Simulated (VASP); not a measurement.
Runs of VASP 6.6.1 on Yb. The structure is that of space group Fm-3m (No. 225), or close to it. The cells are those of the table. 

```csv
task,cell,cutoff (eV),gap on the mesh (eV),pressure (GPa)
electric field gradients,"a = 3.765 Å, angles 60.0°, 1 atom",520,-,-1.3
electric field gradients,"a = 3.693 Å, angles 60.0°, 1 atom",520,0.04,-0.2
relaxation of cell and atoms,"relaxed from a = 3.335 Å, angles 60.0°, 1 atom",600,0.04,0.0
single point,"a = 3.668 Å, angles 60.0°, 1 atom",520,0.04,(a)
electric field gradients,"a = 3.668 Å, angles 60.0°, 1 atom",520,0.04,0.1
```

Alike in all rows: level PBE; potentials or basis VASP PAW PBE potentials, release 64 (Yb); no spin polarisation; k mesh 13 × 13 × 13; smearing fermi-dirac 0.05 eV.

Q: Estimate the missing entries.

A: (a) 0.4.

Caveats: spin-orbit coupling is left out, which moves the levels of the heavy elements; the electronic state changed during the relaxation (some runs).

A k mesh can miss the band edges, and the runs leave out spin-orbit coupling on Yb.

Cost: 5 timed runs behind this took 1.9 to 21 min of wall time each (median 2.3 min), on one MPI rank of Intel Xeon Platinum 8259CL (Skylake/Cascade Lake). Among them: PBE single point, 2.3 min; PBE cell relaxation, 21 min. The times give a sense of scale, and aren't a controlled comparison. The hosts were shared with other jobs.
